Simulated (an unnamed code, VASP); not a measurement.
# One calculation of C, two programs

```
C
1.0
     0.00000    1.78014    1.78014
     1.78014    0.00000    1.78014
     1.78014    1.78014    0.00000
C
2
Direct
  0.50000 0.50000 0.50000
  0.75000 0.75000 0.75000
```

Change from the starting cell: strained cell.

Alike in both runs: functional LDA; k mesh 12 × 12 × 12; occupations gaussian, width 0.02 eV; no spin polarisation.

The unnamed code relaxed the structure, and its values are those at the end. VASP's run is a single point on that final structure, the one shown.

|  | VASP | unnamed code |
| --- | --- | --- |
| version | VASP 6.6.1 | unnamed code |
| potentials or method | VASP PAW LDA potentials, release 64 (C), cutoff 520 eV | scalar-relativistic, plane waves, PAW |
| valence electrons in the cell | 8 | 8 |

```tsv
	VASP	unnamed code	unnamed code less VASP
gap on the k mesh at the Fermi level (eV)	4.14	4.14	+0.006
least direct gap on the mesh (eV)	5.56	5.55	-0.003
pressure (GPa)	-9.3	-10.9	-1.60
```

LDA's correlation is that of Perdew and Zunger in VASP and of Perdew and Wang (1992) in the unnamed code. The unnamed code's warnings: stress scf threshold loose.

Time and hardware:

|  | unnamed code | VASP |
| --- | --- | --- |
| wall time | 0.56 s | not given |
| run on | 2 threads | 1 core |
| processor | AMD EPYC 7R43 (Zen 3) | Intel Xeon 6975P-C (Granite Rapids) |
| launch command | `dft run input.yaml --threads 2 --pin off --max-ram 6144MiB --backend cpu --events-out ev --progress --plain --runs-dir out` | `mpirun -np 1 vasp_std > vasp.out` |

Each run was timed once on a shared host, so it is rough. The unnamed code's time covers its whole relaxation. The unnamed code was a development build.
